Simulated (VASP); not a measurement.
# CsPbI2Br (P4/mmm) in VASP: settings compared, part 2 of 2

VASP 6.6.1. The steps go on from the part before.

**3. Single point, PBE (biaxial xy strain +0.4%)**

File INCAR:

```
ALGO = Normal
EDIFF = 1E-6
ENCUT = 520
GGA = PE
ISIF = 2
ISMEAR = -1
LASPH = T
LCHARG = F
LREAL = F
LWAVE = F
NBANDS = 30
NELM = 80
PREC = Accurate
SIGMA = 0.02
```

File KPOINTS:

```
k-points
0
Gamma
  4 4 4
```

File POSCAR:

```
CsPbI2Br
1.0
    6.3905788231      0.0000000000      0.0000000000
    0.0000000000      6.3905788231      0.0000000000
    0.0000000000      0.0000000000      5.9242421599
Cs Pb I Br
1 1 2 1
Direct
    0.5000000000      0.5000000000      0.5000000000
    0.0000000000      0.0000000000      0.0000000000
    0.0000000000      0.5000000000      0.0000000000
    0.5000000000      0.0000000000      0.0000000000
    0.0000000000      0.0000000000      0.5000000000
```

Potentials or basis: VASP PAW PBE potentials, release 64 (Cs_sv, Pb_d, I, Br).

Started as:

```sh
> cat potpaw_PBE.64/Cs_sv/POTCAR potpaw_PBE.64/Pb_d/POTCAR potpaw_PBE.64/I/POTCAR potpaw_PBE.64/Br/POTCAR > POTCAR
> mpirun -np 1 vasp_std > vasp.out
```

Wall time 1.7 min (1 thread of Intel Xeon Platinum 8259CL at 2.50GHz (Skylake/Cascade Lake), shared host); peak memory 0.41 GiB.

Results (log left out):

* Free energy: -14.6243 eV
* Pressure: 0.4 GPa
* Band gap on the k mesh: 1.44 eV

Stress tensor (GPa, compression positive):
```
0.30 0.00 0.00
0.00 0.30 0.00
0.00 0.00 0.51
```

Levels at points of the mesh, in eV from the valence-band top:
```tsv
k point	band 20	band 21	band 22	band 23	band 24	band 25
(0.00, 0.00, 0.00)	-1.31	-1.29	-1.29	3.13	4.01	4.43
(0.50, 0.00, 0.00)	-1.47	-1.38	-0.96	2.24	4.40	4.95
(0.50, 0.50, 0.00)	-1.43	-0.91	-0.53	1.90	1.90	4.86
(0.00, 0.00, 0.50)	-1.37	-1.37	-1.15	2.56	4.87	4.90
(0.50, 0.00, 0.50)	-1.65	-1.05	-0.49	1.86	2.17	4.77
(0.50, 0.50, 0.50)	-1.02	-0.88	0.00	1.44	1.44	1.68
```

Caveat: the cell differs from its parent crystal (biaxial xy strain +0.4%); spin-orbit coupling is left out, which moves the levels of the heavy elements. A k mesh can miss the band edges.

**4. Single point, PBE (strain +5.6%)**

File INCAR:

```
  PREC = Accurate
  ENCUT = 520
  EDIFF = 1E-6
  ISMEAR = -1
  SIGMA = 0.02
  LREAL = F
  LASPH = T
  NELM = 80
  ALGO = Normal
  ISIF = 2
  LWAVE = F
  LCHARG = T
  GGA = PE
  LELF = T
  LVHAR = T
  NBANDS = 30
```

File KPOINTS:

```
Automatic mesh
0
Gamma
  4 4 4
```

POSCAR, as its differences from that of step 3:

```diff
@@ -2,5 +2,5 @@
 1.0
-    6.3905788231      0.0000000000      0.0000000000
-    0.0000000000      6.3905788231      0.0000000000
-    0.0000000000      0.0000000000      5.9242421599
+    6.7190189299      0.0000000000      0.0000000000
+    0.0000000000      6.7190189299      0.0000000000
+    0.0000000000      0.0000000000      6.2536300239
 Cs Pb I Br
```

Started as:

```sh
> cat potpaw_PBE.64/Cs_sv/POTCAR potpaw_PBE.64/Pb_d/POTCAR potpaw_PBE.64/I/POTCAR potpaw_PBE.64/Br/POTCAR > POTCAR
> mpirun -np 1 vasp_std > vasp.out
```

It took 2.1 min on 1 thread of Intel Xeon Platinum 8259CL at 2.50GHz (Skylake/Cascade Lake), shared host; peak memory 0.45 GiB.

It converged, with:

```
Free energy            : -14.4419 eV
Pressure               : -1.5 GPa
Band gap on the k mesh : 1.82 eV
```

Stress tensor (GPa, compression positive):
```
-1.51  0.00  0.00
 0.00 -1.51  0.00
 0.00  0.00 -1.62
```

Levels at points of the mesh, in eV from the valence-band top:
```tsv
k point	band 19	band 20	band 21	band 22	band 23	band 24	band 25	band 26
(0.00, 0.00, 0.00)	-0.63	-0.60	-0.60	-0.59	3.61	4.75	5.06	5.06
(0.50, 0.00, 0.00)	-0.79	-0.72	-0.64	-0.55	2.43	4.69	4.82	5.02
(0.50, 0.50, 0.00)	-0.75	-0.75	-0.30	-0.29	2.16	2.16	4.74	5.69
(0.00, 0.00, 0.50)	-0.77	-0.72	-0.65	-0.65	2.67	4.82	4.82	5.15
(0.50, 0.00, 0.50)	-0.89	-0.84	-0.40	-0.30	2.13	2.37	4.59	5.38
(0.50, 0.50, 0.50)	-0.39	-0.39	-0.27	0.00	1.82	1.82	2.02	4.67
```

Caveat: the cell differs from its parent crystal (strain +5.6%); spin-orbit coupling is left out, which moves the levels of the heavy elements.

**5. Single point, r2SCAN**

POSCAR, as its differences from that of step 4:

```diff
@@ -2,5 +2,5 @@
 1.0
-    6.7190189299      0.0000000000      0.0000000000
-    0.0000000000      6.7190189299      0.0000000000
-    0.0000000000      0.0000000000      6.2536300239
+    6.3651183497      0.0000000000      0.0000000000
+    0.0000000000      6.3651183497      0.0000000000
+    0.0000000000      0.0000000000      5.9242421599
 Cs Pb I Br
```

File INCAR.step1:

```
SYSTEM = CsPbI2Br
ALGO = Normal
EDIFF = 1E-4
ENCUT = 520
GGA = PE
ISMEAR = 0
LASPH = .TRUE.
LCHARG = .FALSE.
LREAL = .FALSE.
LWAVE = .TRUE.
NBANDS = 30
NELM = 60
PREC = Accurate
SIGMA = 0.01
```

File INCAR.step2:

```
SYSTEM = CsPbI2Br
ALGO = Normal
EDIFF = 1E-7
ENCUT = 520
ISIF = 2
ISMEAR = 0
ISTART = 1
LASPH = .TRUE.
LCHARG = .FALSE.
LMIXTAU = .TRUE.
LREAL = .FALSE.
LWAVE = .FALSE.
METAGGA = R2SCAN
NBANDS = 30
NELM = 60
PREC = Accurate
SIGMA = 0.01
```

File KPOINTS:

```
k-points
0
G
  4 4 4
  0 0 0
```

Started as:

```sh
> cat potpaw_PBE.64/Cs_sv/POTCAR potpaw_PBE.64/Pb_d/POTCAR potpaw_PBE.64/I/POTCAR potpaw_PBE.64/Br/POTCAR > POTCAR
> cp INCAR.step1 INCAR
> mpirun -np 1 vasp_std > vasp.out
> cp INCAR.step2 INCAR
> mpirun -np 1 vasp_std > vasp.out
```

It took 6.5 min on 1 thread of Intel Xeon Platinum 8259CL at 2.50GHz (Skylake/Cascade Lake), shared host; peak memory 0.46 GiB.

It converged, with:

```
Free energy            : -149.9857 eV
Pressure               : 0.0 GPa
Band gap on the k mesh : 1.75 eV
```

Levels at points of the mesh, in eV from the valence-band top:
```tsv
k point	band 20	band 21	band 22	band 23	band 24	band 25
(0.00, 0.00, 0.00)	-1.47	-1.44	-1.44	3.60	4.31	4.78
(0.50, 0.00, 0.00)	-1.64	-1.54	-1.05	2.53	4.89	5.31
(0.50, 0.50, 0.00)	-1.59	-1.04	-0.56	2.19	2.19	5.19
(0.00, 0.00, 0.50)	-1.53	-1.53	-1.28	2.91	5.26	5.37
(0.50, 0.00, 0.50)	-1.81	-1.20	-0.55	2.16	2.49	5.19
(0.50, 0.50, 0.50)	-1.17	-1.01	0.00	1.75	1.75	1.99
```

Caveat: the PAW data sets were made with another functional, which shifts forces and pressure a little; spin-orbit coupling is left out, which moves the levels of the heavy elements. A k mesh can miss the band edges.

**6. Single point, r2SCAN (biaxial xy strain +0.4%)**

POSCAR, as its differences from that of step 5:

```diff
@@ -2,4 +2,4 @@
 1.0
-    6.3651183497      0.0000000000      0.0000000000
-    0.0000000000      6.3651183497      0.0000000000
+    6.3905788231      0.0000000000      0.0000000000
+    0.0000000000      6.3905788231      0.0000000000
     0.0000000000      0.0000000000      5.9242421599
```

File INCAR.step1:

```
SYSTEM = CsPbI2Br
PREC = Accurate
ENCUT = 520
ISMEAR = 0
SIGMA = 0.01
LREAL = .FALSE.
LASPH = .TRUE.
NELM = 100
NBANDS = 30
GGA = PE
ALGO = Normal
EDIFF = 1E-4
LWAVE = .TRUE.
LCHARG = .FALSE.
```

File INCAR.step2:

```
SYSTEM = CsPbI2Br
PREC = Accurate
ENCUT = 520
EDIFF = 1E-7
ISMEAR = 0
SIGMA = 0.01
LREAL = .FALSE.
LASPH = .TRUE.
NELM = 100
ALGO = Normal
ISIF = 2
LWAVE = .FALSE.
LCHARG = .FALSE.
METAGGA = R2SCAN
LMIXTAU = .TRUE.
NBANDS = 30
ISTART = 1
```

File KPOINTS:

```
Automatic mesh
0
G
  4 4 4
  0 0 0
```

Potentials or basis: VASP PAW PBE potentials, release 64 (Cs_sv, Pb_d, I, Br).

Started as:

```sh
> cat potpaw_PBE.64/Cs_sv/POTCAR potpaw_PBE.64/Pb_d/POTCAR potpaw_PBE.64/I/POTCAR potpaw_PBE.64/Br/POTCAR > POTCAR
> cp INCAR.step1 INCAR
> mpirun -np 1 vasp_std > vasp.out
> cp INCAR.step2 INCAR
> mpirun -np 1 vasp_std > vasp.out
```

OUTCAR:

```text
SYSTEM = CsPbI2Br
   PREC = Accurate
   ENCUT = 520
   EDIFF = 1E-7
   ISMEAR = 0
   LREAL = .FALSE.
   LASPH = .TRUE.
   NELM = 100
   ISIF = 2
   METAGGA = R2SCAN
   ISTART = 1

 ion  position               nearest neighbor table
   1  0.500  0.500  0.500-
   2  0.000  0.000  0.000-   5 2.96   5 2.96   3 3.20   4 3.20   3 3.20   4 3.20
   3  0.000  0.500  0.000-   2 3.20   2 3.20
   4  0.500  0.000  0.000-   2 3.20   2 3.20
   5  0.000  0.000  0.500-   2 2.96   2 2.96

  LATTYP: Found a simple tetragonal cell.
[... 788 lines left out ...]
  --------------------------------------------------------------------------------------
  -------------------------------------------------------------------------------------
  Total       -0.2745378     -0.2745378     -0.0321127      0.0000000      0.0000000      0.0000000
  in kB       -1.8180238     -1.8180238     -0.2126544      0.0000000      0.0000000      0.0000000
  external PRESSURE =      -1.2829007 kB  Pullay stress =       0.0000000 kB

 VOLUME and BASIS-vectors are now :
 -----------------------------------------------------------------------------
  energy-cutoff  :      520.00
  volume of cell :      241.94
      direct lattice vectors                 reciprocal lattice vectors
     6.390578823  0.000000000  0.000000000     0.156480348  0.000000000  0.000000000
     0.000000000  6.390578823  0.000000000     0.000000000  0.156480348  0.000000000
     0.000000000  0.000000000  5.924242160     0.000000000  0.000000000  0.168797961

 POSITION                                       TOTAL-FORCE (eV/Angst)
 -----------------------------------------------------------------------------------
      3.19529      3.19529      2.96212         0.000000      0.000000      0.000000
      0.00000      0.00000      0.00000         0.000000      0.000000      0.000000
      0.00000      3.19529      0.00000         0.000000      0.000000      0.000000
      3.19529      0.00000      0.00000         0.000000      0.000000      0.000000
      0.00000      0.00000      2.96212         0.000000      0.000000      0.000000
 -----------------------------------------------------------------------------------
    total drift:                                0.000000     -0.000000      0.000000

  FREE ENERGIE OF THE ION-ELECTRON SYSTEM (eV)
  ---------------------------------------------------
  free  energy   TOTEN  =      -149.9848822815 eV

  energy  without entropy=     -149.9848822815  energy(sigma->0) =     -149.98488228
```

Wall time 6.6 min (1 thread of Intel Xeon Platinum 8259CL at 2.50GHz (Skylake/Cascade Lake), shared host); peak memory 0.46 GiB.

What came out:

```
Free energy            : -149.9849 eV
Pressure               : -0.1 GPa
Band gap on the k mesh : 1.77 eV
```

Levels at points of the mesh, in eV from the valence-band top:
```tsv
k point	band 20	band 21	band 22	band 23	band 24	band 25
(0.00, 0.00, 0.00)	-1.42	-1.40	-1.40	3.63	4.36	4.83
(0.50, 0.00, 0.00)	-1.58	-1.48	-1.03	2.55	4.91	5.34
(0.50, 0.50, 0.00)	-1.55	-1.00	-0.56	2.22	2.22	5.24
(0.00, 0.00, 0.50)	-1.48	-1.48	-1.24	2.93	5.29	5.40
(0.50, 0.00, 0.50)	-1.76	-1.16	-0.53	2.17	2.53	5.16
(0.50, 0.50, 0.50)	-1.13	-0.98	0.00	1.77	1.77	2.04
```

Caveat: the cell differs from its parent crystal (biaxial xy strain +0.4%); the PAW data sets were made with another functional, which shifts forces and pressure a little; spin-orbit coupling is left out, which moves the levels of the heavy elements. A k mesh can miss the band edges.

**7. The runs side by side**

| level | cell | smearing | gap on the mesh (eV) | pressure (GPa) |
| --- | --- | --- | --- | --- |
| PBE | a = 6.365, b = 6.365, c = 5.924 Å, 5 atoms | fermi-dirac 0.02 eV | 1.42 | 0.5 |
| PBE | a = 6.391, b = 6.391, c = 5.924 Å, 5 atoms | fermi-dirac 0.02 eV | 1.44 | 0.4 |
| PBE | a = 6.719, b = 6.719, c = 6.254 Å, 5 atoms | fermi-dirac 0.02 eV | 1.82 | -1.5 |
| r2SCAN | a = 6.365, b = 6.365, c = 5.924 Å, 5 atoms | gaussian 0.01 eV | 1.75 | 0.0 |
| r2SCAN | a = 6.391, b = 6.391, c = 5.924 Å, 5 atoms | gaussian 0.01 eV | 1.77 | -0.1 |

Alike in all rows: task single point; potentials or basis VASP PAW PBE potentials, release 64 (Cs_sv, Pb_d, I, Br); no spin polarisation; k mesh 4 × 4 × 4; cutoff (eV) 520.

Caveats: spin-orbit coupling is left out, which moves the levels of the heavy elements; the PAW data sets were made with another functional, which shifts forces and pressure a little (at least some runs).

Absolute energies hang on the potentials; compare differences alone.
